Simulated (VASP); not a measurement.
Here is a VASP 6.6.1 calculation.

The input INCAR:

```
  PREC = Accurate
  ENCUT = 520
  EDIFF = 1E-6
  ISMEAR = -1
  SIGMA = 0.05
  LREAL = F
  LASPH = T
  NELM = 60
  ALGO = Normal
  ISIF = 2
  LWAVE = F
  LCHARG = F
  GGA = PS
  NBANDS = 11
```

Contents of KPOINTS:

```
regular mesh
0
Gamma
  11 11 11
```

Contents of POSCAR:

```
Sr
1.0
    0.0000000000      2.9389979303      2.9389979303
    2.9389979303      0.0000000000      2.9389979303
    2.9389979303      2.9389979303      0.0000000000
Sr
1
Direct
    0.0000000000      0.0000000000      0.0000000000
```

Potentials or basis: VASP PAW PBE potentials, release 64 (Sr_sv).

Command:

```bash
$ cat potpaw_PBE.64/Sr_sv/POTCAR > POTCAR
$ mpirun -np 1 vasp_std > vasp.out
```

Estimate the pressure.

0.3 GPa.

Caveat: the PAW data sets were made with another functional, which shifts forces and pressure a little.

The PBEsol single point behind this took 14 s of wall time on one MPI rank of Intel Xeon 8481C. The host was shared with other jobs.
